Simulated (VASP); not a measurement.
A run of VASP 6.6.1 is set up as follows.

The input INCAR:

```
SYSTEM = AgCl
PREC = Accurate
ENCUT = 600
EDIFF = 1E-8
ISMEAR = 0
SIGMA = 0.01
LREAL = .False.
LASPH = .True.
NELM = 80
ALGO = Normal
ISIF = 3
LWAVE = .False.
LCHARG = .False.
GGA = PS
NBANDS = 16
IBRION = 6
NFREE = 2
POTIM = 0.015
NSW = 1
```

File KPOINTS:

```
regular mesh
0
Gamma
  8 8 8
  0 0 0
```

POSCAR

```
AgCl
1.0
    0.0000000000      2.7084881540      2.7084881540
    2.7084881540      0.0000000000      2.7084881540
    2.7084881540      2.7084881540      0.0000000000
Ag Cl
1 1
Direct
    0.0000000000      0.0000000000      0.0000000000
    0.5000000000      0.5000000000      0.5000000000
```

Potentials or basis: VASP PAW PBE potentials, release 64 (Ag, Cl).

The run is started by

```sh
$ cat potpaw_PBE.64/Ag/POTCAR potpaw_PBE.64/Cl/POTCAR > POTCAR
$ mpirun -np 1 vasp_std > vasp.out
```

Q: Predict the elastic constants C11, C12, C44.

A: 87, 50, 4 GPa.

Q: What does it give for the Voigt bulk modulus?

A: 62 GPa.

Q: What does it give for the highest phonon frequency at Γ, LO-TO splitting left out?

A: 123 cm⁻¹.

Phonon frequencies in cm⁻¹ (negative: imaginary):
| q point | frequencies |
| --- | --- |
| (0.000, 0.000, 0.000) | 0 0 0 123 123 123 |

On the elastic constants: the cell is under a pressure of 0.93 GPa, the mean of the first three numbers on the first "in kB" line of OUTCAR. VASP's IBRION = 6 tables leave the pressure out of the nine constants of the upper-left block (C11, C12, …, C33). This is a convention, and it matters only for a stressed cell: the moduli and the test of stability need the slopes of stress against strain, which include it. So 0.93 GPa was added to those nine, and the others, such as C44, are unchanged. That makes C11 87 GPa in place of 86, and the Voigt bulk modulus 62 GPa in place of 61.

Caveat: the PAW data sets were made with another functional, which shifts forces and pressure a little.

The PBEsol elastic-constant run behind this (2 atoms in its input) needed 5.7 min of wall time on one MPI rank of Intel Xeon 6975P-C (Granite Rapids). The host was shared, so the time is rough.
